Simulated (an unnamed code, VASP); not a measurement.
**Hg4Se3S: VASP beside the unnamed code**

```
S Hg Se
1.0
     6.11987    0.00000    0.00000
     0.00000    6.11987    0.00000
     0.00000    0.00000    6.11987
S Hg Se
1 4 3
Direct
  0.00000 0.00000 0.00000
  0.75616 0.75616 0.75616
  0.24384 0.24384 0.75616
  0.24384 0.75616 0.24384
  0.75616 0.24384 0.24384
  0.50000 0.50000 0.00000
  0.50000 0.00000 0.50000
  0.00000 0.50000 0.50000
```

Alike in both runs: task single point; functional HSE06; k mesh 2 × 2 × 2; occupations fermi-dirac, width 0.02 eV; no spin polarisation.

|  | VASP | unnamed code |
| --- | --- | --- |
| version | VASP 6.6.1 | unnamed code |
| potentials or method | VASP PAW PBE potentials, release 64 (S, Hg, Se) | plane waves, PAW |
| plane-wave cutoff (eV) | 400 | 420 |
| valence electrons in the cell | 72 | 134 |

The unnamed code gave:

```
pressure (GPa) : 0.3
```

Task: Estimate VASP's values.

Result: Pressure (GPa): 0.4.

VASP's potentials hold 72 valence electrons a cell and the unnamed code's 134, so a difference there can come from the potentials and not from the codes. The unnamed code's warnings: filled band counts differ across k points, stress exchange threshold loose, stress scf threshold loose.

The k mesh is coarse, so the values compare programs but aren't converged. Neither program's run includes spin-orbit coupling.

Time and hardware:

|  | VASP | unnamed code |
| --- | --- | --- |
| wall time | not given | 18 s |
| run on | 1 core | 2 threads |
| processor | Intel Xeon Platinum 8259CL (Skylake/Cascade Lake) | AMD EPYC 7R13 (Zen 3) |
| GPUs | none | 1 NVIDIA H100 GPU |
| launch command | `mpirun -np 1 vasp_std > vasp.out` | not recorded |

Each run was timed once on a shared host, so it is rough. A time includes anything else that the run computed. The unnamed code was a development build. These times show the scale of the cost.
